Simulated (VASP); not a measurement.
# Zr (Im-3m) in VASP: notebook

Runs on Zr. Level: PBE. Tasks: electric field gradients.

Everything below comes from runs of VASP 6.6.1. Logs are shortened: lines on timing, memory, paths and dates and some standing lists are left out, and cuts for length are marked.

## (1) The cell of the first run

It takes space group Im-3m (No. 229, cubic). Conventional cell: a = 3.575 Å, b = 3.575 Å, c = 3.575 Å, α = 90.00°, β = 90.00°, γ = 90.00°. Within 4.1 Å of Zr (site symmetry m-3m) lie 14 Zr at 3.10 to 3.57 Å.

## (2) Electric field gradients, PBE

File INCAR:

```
SYSTEM = Zr
  PREC = Accurate
  ENCUT = 520
  EDIFF = 1E-8
  ISMEAR = -1
  SIGMA = 0.05
  LREAL = .False.
  LASPH = .True.
  NELM = 100
  ALGO = Normal
  ISIF = 2
  LWAVE = .False.
  LCHARG = .False.
  GGA = PE
  LEFG = .True.
  NBANDS = 12
```

File KPOINTS:

```
regular mesh
0
Gamma
  16 16 16
  0 0 0
```

File POSCAR:

```
Zr
1.0
   -1.7874363931      1.7874363931      1.7874363931
    1.7874363931     -1.7874363931      1.7874363931
    1.7874363931      1.7874363931     -1.7874363931
Zr
1
Direct
    0.0000000000      0.0000000000      0.0000000000
```

Potentials or basis: VASP PAW PBE potentials, release 64 (Zr_sv).

Launch:

```bash
cat potpaw_PBE.64/Zr_sv/POTCAR > POTCAR
mpirun -np 1 vasp_std > vasp.out
```

OUTCAR:

```text
SYSTEM = Zr
   PREC = Accurate
   ENCUT = 520
   EDIFF = 1E-8
   ISMEAR = -1
   LREAL = .False.
   LASPH = .True.
   NELM = 100
   ISIF = 2
   GGA = PE

 ion  position               nearest neighbor table
   1  0.000  0.000  0.000-

  LATTYP: Found a body centered cubic cell.
 ALAT       =     3.5748727862

  Lattice vectors:

 A1 = (  -1.7874363931,   1.7874363931,   1.7874363931)
 A2 = (   1.7874363931,  -1.7874363931,   1.7874363931)
 A3 = (   1.7874363931,   1.7874363931,  -1.7874363931)

Analysis of symmetry for initial positions (statically):
=====================================================================
 Subroutine PRICEL returns:
 Original cell was already a primitive cell.

 Routine SETGRP: Setting up the symmetry group for a
 body centered cubic supercell.

 Subroutine GETGRP returns: Found 48 space group operations
 (whereof 48 operations were pure point group operations)
 out of a pool of 48 trial point group operations.

The static configuration has the point symmetry O_h .

Analysis of symmetry for dynamics (positions and initial velocities):
=====================================================================
 Subroutine PRICEL returns:
 Original cell was already a primitive cell.

 Routine SETGRP: Setting up the symmetry group for a
 body centered cubic supercell.

 Subroutine GETGRP returns: Found 48 space group operations
 (whereof 48 operations were pure point group operations)
 out of a pool of 48 trial point group operations.

The dynamic configuration has the point symmetry O_h .

 Subroutine INISYM returns: Found 48 space group operations
 (whereof 48 operations are pure point group operations),
 and found     1 'primitive' translations

----------------------------------------------------------------------------------------

                                     Primitive cell

  volume of cell :      22.8429

  direct lattice vectors                    reciprocal lattice vectors
    -1.787436393  1.787436393  1.787436393     0.000000000  0.279730234  0.279730234
     1.787436393 -1.787436393  1.787436393     0.279730234  0.000000000  0.279730234
     1.787436393  1.787436393 -1.787436393     0.279730234  0.279730234  0.000000000

  length of vectors
     3.095930648  3.095930648  3.095930648     0.395598290  0.395598290  0.395598290

  position of ions in fractional coordinates (direct lattice)
     0.000000000  0.000000000  0.000000000

  ion indices of the primitive-cell ions
   primitive index   ion index
                 1           1

----------------------------------------------------------------------------------------

 KPOINTS: regular mesh

Automatic generation of k-mesh.
 Grid dimensions read from file:
 generate k-points for:   16   16   16

 Generating k-lattice:

  Cartesian coordinates                     Fractional coordinates (reciprocal lattice)
     0.000000000  0.017483140  0.017483140     0.062500000  0.000000000  0.000000000
     0.017483140  0.000000000  0.017483140     0.000000000  0.062500000  0.000000000
     0.017483140  0.017483140  0.000000000     0.000000000  0.000000000  0.062500000

  Length of vectors
     0.024724893  0.024724893  0.024724893

  Shift w.r.t. Gamma in fractional coordinates (k-lattice)
     0.000000000  0.000000000  0.000000000

 Subroutine IBZKPT returns following result:
 ===========================================

 Found    145 irreducible k-points:

 Following reciprocal coordinates:
            Coordinates               Weight
  0.000000  0.000000  0.000000      1.000000
  0.062500  0.000000  0.000000     12.000000
  0.125000  0.000000  0.000000     12.000000
  0.187500  0.000000  0.000000     12.000000
  0.250000  0.000000  0.000000     12.000000
  0.312500  0.000000  0.000000     12.000000
[... 16 lines left out ...]
  0.187500  0.187500  0.000000     24.000000
  0.250000  0.187500  0.000000     48.000000
 [... further k-points ...]
   k-points           NKPTS =    145   k-points in BZ     NKDIM =    145   number of bands    NBANDS=     12
   number of dos      NEDOS =    301   number of ions     NIONS =      1
   total plane-waves  NPLWV =  13824
   dimension x,y,z NGX =    24 NGY =   24 NGZ =   24
   dimension x,y,z NGXF=    48 NGYF=   48 NGZF=   48
   ions per type =               1
   NGX,Y,Z   is equivalent  to a cutoff of  12.89, 12.89, 12.89 a.u.
   NGXF,Y,Z  is equivalent  to a cutoff of  25.78, 25.78, 25.78 a.u.
 SYSTEM =  Zr
   PREC   = accura    normal or accurate (medium, high low for compatibility)
   ISTART =      0    job   : 0-new  1-cont  2-samecut
   ICHARG =      2    charge: 1-file 2-atom 10-const
   ISPIN  =      1    spin polarized calculation?
   LNONCOLLINEAR =      F non collinear calculations
   LSORBIT =      F    spin-orbit coupling
   LASPH  =      T    aspherical Exc in radial PAW
   ENCUT  =  520.0 eV  38.22 Ry    6.18 a.u.   5.76  5.76  5.76*2*pi/ulx,y,z
   NELM   =    100;   NELMIN=  2; NELMDL= -5     # of ELM steps
   EDIFF  = 0.1E-07   stopping-criterion for ELM
   LREAL  =      F    real-space projection
   EDIFFG = 0.1E-06   stopping-criterion for IOM
   NSW    =      0    number of steps for IOM
   IBRION =     -1    ionic relax: 0-MD 1-quasi-New 2-CG
   NFREE  =      0    steps in history (QN), initial steepest desc. (CG)
   ISIF   =      2    stress and relaxation
   ISYM   =      2    0-nonsym 1-usesym 2-fastsym
   POTIM  = 0.5000    time-step for ionic-motion
   TEBEG  =    0.0;   TEEND  =   0.0 temperature during run
   PSTRESS=    0.0 pullay stress
   NELECT =      12.0000    total number of electrons
   NUPDOWN=      -1.0000    fix difference up-down
   EMIN   =  10.00;   EMAX   =-10.00  energy-range for DOS
   EFERMI =   0.00;   METHOD = LEGACY
   ISMEAR =    -1;   SIGMA  =   0.05  broadening in eV -4-tet -1-fermi 0-gaus
   EFERMI_NEDOS =   21; number of points for ismear=-14 and -15
   IALGO  =     38    algorithm
   IMIX   =      4    mixing-type and parameters
     AMIX     =   0.40;   BMIX     =  1.00
     AMIX_MAG =   1.60;   BMIX_MAG =  1.00
  volume/ion in A,a.u.               =      22.84       154.15
  Fermi-wavevector in a.u.,A,eV,Ry     =   1.320945  2.496224 23.740738  1.744895
  Thomas-Fermi vector in A             =   2.450734
   LORBIT       =      0    0 simple, 1 ext, 2 COOP (PROOUT), +10 PAW based schemes
   GGA     = PE    functional components
   LHFCALC =     F    Hartree Fock is set to
   AEXX    =    0.0000 exact exchange contribution
   IVDW    =     0    specifies the selected vdW correction
   LEPSILON=     F    determine dielectric tensor
   LRPA    =     F    only Hartree local field effects (RPA)
 non-spin polarized calculation
  energy-cutoff  :      520.00
  volume of cell :       22.84
 maximum number of plane-waves:       630
   NGX = 11   NGY = 11   NGZ = 11

 number of electron      12.0000000 magnetization

 Free energy of the ion-electron system (eV)
  ---------------------------------------------------
  ext. energy  EPLUGINS =         0.00000000
  ---------------------------------------------------
  free energy    TOTEN  =        -8.44341121 eV

  energy without entropy =       -8.42772827  energy(sigma->0) =       -8.43556974

 E-fermi :   8.9174     XC(G=0): -11.1630

 val. band max:        8.9138046093   @ k =  -0.3750  -0.4375   0.0625
 cond. band min:       8.9416297406   @ k =   0.1250   0.1250   0.0625
 fundamental gap:      0.0278251313
 Fermi energy:         8.9174108348

 k-point     1 :       0.0000    0.0000    0.0000
  band No.  band energies     occupation
      1     -39.5331      2.00000
      2     -17.0190      2.00000
      3     -17.0190      2.00000
      4     -17.0190      2.00000
      5       3.5234      2.00000
      6      10.0555      0.00000
      7      10.0555      0.00000
      8      10.0555      0.00000
      9      12.5768      0.00000
     10      12.5768      0.00000
     11      21.3735      0.00000
     12      21.3735      0.00000

 k-point     2 :       0.0625    0.0000    0.0000
  band No.  band energies     occupation
      1     -39.5270      2.00000
      2     -17.0609      2.00000
      3     -17.0317      2.00000
      4     -17.0193      2.00000
      5       3.6597      2.00000
      6       9.9636      0.00000
      7      10.0259      0.00000
      8      10.1872      0.00000
      9      12.4317      0.00000
     10      12.5752      0.00000
     11      21.4946      0.00000
     12      21.6193      0.00000

 k-point     3 :       0.1250    0.0000    0.0000
  band No.  band energies     occupation
      1     -39.5095      2.00000
      2     -17.1789      2.00000
      3     -17.0678      2.00000
      4     -17.0202      2.00000
      5       4.0497      2.00000
      6       9.7162      0.00000
      7       9.8976      0.00000
      8      10.5768      0.00000
      9      12.1588      0.00000
     10      12.5808      0.00000
     11      21.7740      0.00000
     12      22.3259      0.00000

 k-point     4 :       0.1875    0.0000    0.0000
  band No.  band energies     occupation
      1     -39.4832      2.00000
      2     -17.3516      2.00000
      3     -17.1213      2.00000
      4     -17.0216      2.00000
      5       4.6326      2.00000
      6       9.3787      0.00020
      7       9.6299      0.00000
      8      11.2074      0.00000
      9      12.0326      0.00000
     10      12.6171      0.00000
     11      21.9073      0.00000
     12      23.1777      0.00000

 k-point     5 :       0.2500    0.0000    0.0000
  band No.  band energies     occupation
      1     -39.4520      2.00000
      2     -17.5498      2.00000
      3     -17.1836      2.00000
      4     -17.0232      2.00000
      5       5.2879      2.00000
      6       9.0206      0.22548
      7       9.3533      0.00033
      8      12.0474      0.00000
      9      12.1253      0.00000
     10      12.7056      0.00000
     11      21.4958      0.00000
     12      22.8658      0.00000
[... 228 lines left out ...]
      1     -39.3695      2.00000
      2     -17.9641      2.00000
      3     -17.3794      2.00000
      4     -17.0806      2.00000
      5       6.4796      2.00000
      6       8.3282      1.99998
      7       9.7413      0.00000
      8      12.4083      0.00000
      9      13.3834      0.00000
     10      15.5322      0.00000
     11      19.2363      0.00000
     12      20.0460      0.00000

 k-point    22 :       0.4375    0.1250    0.0000
  band No.  band energies     occupation
      1     -39.3636      2.00000
      2     -17.9932      2.00000
      3     -17.3951      2.00000
      4     -17.0813      2.00000
      5       6.4689      2.00000
      6       8.2863      1.99999
      7       9.9678      0.00000
      8      12.4193      0.00000
      9      13.4802      0.00000
     10      15.9098      0.00000
     11      18.8924      0.00000
     12      19.7791      0.00000

 k-point    23 :       0.1875    0.1875    0.0000
  band No.  band energies     occupation
      1     -39.4133      2.00000
      2     -17.7203      2.00000
      3     -17.2640      2.00000
      4     -17.0936      2.00000
      5       6.2356      2.00000
      6       8.6154      1.99525
      7       8.9432      0.74723
      8      11.8650      0.00000
      9      13.1749      0.00000
     10      13.5696      0.00000
     11      21.0878      0.00000
     12      22.4928      0.00000

 k-point    24 :       0.2500    0.1875    0.0000
  band No.  band energies     occupation
      1     -39.3886      2.00000
      2     -17.8225      2.00000
      3     -17.3493      2.00000
      4     -17.1072      2.00000
      5       6.7093      2.00000
      6       8.4003      1.99994
      7       8.9507      0.67919
      8      12.0629      0.00000
      9      13.2606      0.00000
     10      14.6698      0.00000
     11      20.1683      0.00000
     12      21.7760      0.00000

 [... further k-points ...]
[... 5 lines left out ...]
  --------------------------------------------------------------------------------------
  -------------------------------------------------------------------------------------
  Total        0.0042461      0.0042461      0.0042461      0.0000000      0.0000000      0.0000000
  in kB        0.2978170      0.2978170      0.2978170      0.0000000      0.0000000      0.0000000
  external PRESSURE =       0.2978170 kB  Pullay stress =       0.0000000 kB

 VOLUME and BASIS-vectors are now :
 -----------------------------------------------------------------------------
  energy-cutoff  :      520.00
  volume of cell :       22.84
      direct lattice vectors                 reciprocal lattice vectors
    -1.787436393  1.787436393  1.787436393     0.000000000  0.279730234  0.279730234
     1.787436393 -1.787436393  1.787436393     0.279730234  0.000000000  0.279730234
     1.787436393  1.787436393 -1.787436393     0.279730234  0.279730234  0.000000000

 POSITION                                       TOTAL-FORCE (eV/Angst)
 -----------------------------------------------------------------------------------
      0.00000      0.00000      0.00000         0.000000      0.000000     -0.000000
 -----------------------------------------------------------------------------------
    total drift:                                0.000000      0.000000      0.000000

  FREE ENERGIE OF THE ION-ELECTRON SYSTEM (eV)
  ---------------------------------------------------
  free  energy   TOTEN  =        -8.4434112067 eV

  energy  without entropy=       -8.4277282655  energy(sigma->0) =       -8.43556974

 Electric field gradients (V/A^2)
---------------------------------------------------------------------
 ion       V_xx      V_yy      V_zz      V_xy      V_xz      V_yz
---------------------------------------------------------------------
   1      -0.000    -0.000    -0.000    -0.000    -0.000    -0.000
---------------------------------------------------------------------

 Electric field gradients after diagonalization (V/A^2)
 (convention: |V_zz| > |V_xx| > |V_yy|)
----------------------------------------------------------------------
 ion       V_xx      V_yy      V_zz     asymmetry (V_yy - V_xx)/ V_zz
----------------------------------------------------------------------
   1       0.000     0.000    -0.000       0.000
----------------------------------------------------------------------

           NMR quadrupolar parameters

 Cq : quadrupolar parameter    Cq=e*Q*V_zz/h
 eta: asymmetry parameters     (V_yy - V_xx)/ V_zz
 Q  : nuclear electric quadrupole moment in mb (millibarn)
----------------------------------------------------------------------
 ion       Cq(MHz)       eta       Q (mb)
----------------------------------------------------------------------
   1      -0.000       0.000       1.000
----------------------------------------------------------------------
```

Wall time 34 s (1 thread of Intel Xeon Platinum 8375C at 2.90GHz (Ice Lake), shared host); peak memory 0.16 GiB.

Results:

- Free energy: -8.4434 eV
- Pressure: 0.0 GPa
- Band gap on the k mesh: zero (band 6 reaches 10.06 eV, above the bottom of band 7 at 8.18 eV)

Caveat: without QUAD_EFG the Cq values of the log hold for a quadrupole moment of 1 mb, not for the nuclei.

(Part 1 of 2 ends here.)
